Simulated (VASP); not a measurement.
CaO:

```
CELL_PARAMETERS angstrom
0.00000 2.40650 2.40650
2.40650 0.00000 2.40650
2.40650 2.40650 0.00000
ATOMIC_POSITIONS crystal
Ca 0.00000 0.00000 0.00000
O 0.50000 0.50000 0.50000
```

Base run:

* Program: VASP 6.6.1
* Functional: BLYP
* Potentials or basis: VASP PAW PBE potentials, release 64 (Ca_sv, O)
* Cutoff: 600 eV
* k mesh: 6 × 6 × 6
* Occupations: gaussian, width 0.01 eV
* Spin: no spin polarisation

Its results: band gap on the k mesh 3.73 eV (least direct gap 4.10 eV); pressure 4.4 GPa.

Task: The run is repeated on the same cell with these changes: functional from BLYP to PBE. What comes out?

Result: Band gap on the k mesh 3.64 eV (least direct gap 4.01 eV); pressure 1.6 GPa.

PBE binds more tightly than BLYP, so the same cell stands under less pressure.

Caveats: the cell stands under pressure (at least some runs); the PAW data sets were made with another functional, which shifts forces and pressure a little (at least some runs).

A k mesh can miss the band edges.

Wall time of the runs with 2 atoms in the input: PBE single point, 7.7 s; BLYP single point, 14 s. They ran on one MPI rank of AMD EPYC 7R13 (Zen 3). Launch command: `mpirun -np 1 vasp_std > vasp.out`. The times give a sense of scale, and aren't a controlled comparison. The hosts were shared with other jobs.
